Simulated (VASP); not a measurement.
Runs of VASP 6.6.1 on InP. The structure is that of space group F-43m (No. 216), or close to it. The cells are those of the table. 

| task | level | cell | k mesh | cutoff (eV) | smearing | dipole correction | grid for exact exchange (PRECFOCK) | share of exact exchange | screening parameter | tolerance level | gap on the mesh (eV) | pressure (GPa) | relaxed volume (Å³/atom) |
| --- | --- | --- | --- | --- | --- | --- | --- | --- | --- | --- | --- | --- | --- |
| single point | PBEsol+D4 | a = 4.132 Å, angles 60.0°, 2 atoms | 8 × 8 × 8 | 500 | fermi-dirac 0.05 eV | no | - | - | - | - | 0.66 | 0.0 | - |
| single point | PBE-based screened hybrid with 25 % exact exchange | a = 4.182 Å, angles 60.0°, 2 atoms | 4 × 4 × 4 | 520 | fermi-dirac 0.05 eV | no | Normal | 0.25 | 0.3 1/Å | - | 1.19 | -0.1 | - |
| relaxation of cell and atoms | PBEsol+D4 | relaxed from a = 4.144 Å, angles 60.0°, 2 atoms | 8 × 8 × 8 | 500 | fermi-dirac 0.05 eV | no | - | - | - | - | 0.66 | 0.0 | 24.94 |
| single point | PBEsol-based global hybrid with 25 % exact exchange | a = 4.144 Å, angles 60.0°, 2 atoms | 4 × 4 × 4 | 520 | fermi-dirac 0.05 eV | no | Normal | 0.25 | - | - | (b) | -0.6 | - |
| single point | PBE0 | a = 4.199 Å, angles 60.0°, 2 atoms | 4 × 4 × 4 | 520 | fermi-dirac 0.05 eV | no | Normal | 0.25 | - | - | 2.00 | -1.5 | - |
| relaxation of cell and atoms | r2SCAN | relaxed from a = 4.144 Å, angles 60.0°, 2 atoms | 8 × 8 × 8 | 600 | fermi-dirac 0.05 eV | no | - | - | - | - | 1.04 | 0.0 | 25.73 |
| single point | PBE0 | a = 4.144 Å, angles 60.0°, 2 atoms | 5 × 5 × 5 | 520 | fermi-dirac 0.05 eV | no | Normal | 0.25 | - | - | 2.18 | 1.1 | - |
| band structure | PBE0 | a = 4.144 Å, angles 60.0°, 2 atoms | 4 × 4 × 4 | 290 | gaussian 0.03 eV | - | Fast | 0.25 | - | standard | 2.21 | - | - |
| single point | r2SCAN | a = 4.177 Å, angles 60.0°, 2 atoms | 8 × 8 × 8 | 520 | fermi-dirac 0.05 eV | no | - | - | - | - | 1.03 | -0.1 | - |
| relaxation of cell and atoms | PBE-based screened hybrid with 25 % exact exchange | relaxed from a = 4.144 Å, angles 60.0°, 2 atoms | 4 × 4 × 4 | 600 | fermi-dirac 0.05 eV | no | Normal | 0.25 | 0.3 1/Å | - | 1.20 | 0.0 | (a) |
| single point | HSE06 | a = 4.144 Å, angles 60.0°, 2 atoms | 4 × 4 × 4 | 400 | gaussian 0.01 eV | no | Normal | 0.25 | 0.2079 1/Å | - | 1.53 | 1.5 | - |
| single point | r2SCAN+D4 | a = 4.172 Å, angles 60.0°, 2 atoms | 8 × 8 × 8 | 520 | fermi-dirac 0.05 eV | no | - | - | - | - | 1.05 | -0.5 | - |

Alike in all rows: potentials or basis VASP PAW PBE potentials, release 64 (In_d, P); no spin polarisation.

Task: Fill in the values left out.

Result: (a) 25.84; (b) 2.14.

Caveats: some runs use coarse meshes; the PAW data sets were made with another functional, which shifts forces and pressure a little; spin-orbit coupling is left out, which moves the levels of the heavy elements; semilocal functionals underestimate gaps, and a narrow one can read as zero (at least some runs); the cutoff is under 1.25 times the usual one of these potentials, so pressure, stress and relaxed cells hold a basis-set (Pulay) error (at least some runs).

A k mesh can miss the band edges, and the runs leave out spin-orbit coupling on In.

Cost: 12 timed runs behind this (inputs of 2 atoms) took 19 s to 18 min of wall time each (median 3.8 min), on one MPI rank of various AMD EPYC and Intel Xeon processors. Among them: PBEsol+D4 single point, 19 s; r2SCAN single point, 29 s; PBEsol+D4 cell relaxation, 40 s; r2SCAN cell relaxation, 2.4 min; PBE0 single point (2 runs), 4 to 8.8 min each; PBE0 band structure, 7.1 min. Launch command: `mpirun -np 1 vasp_std > vasp.out`. This isn't a like-for-like benchmark. The hosts were shared with other jobs, which can slow a run.
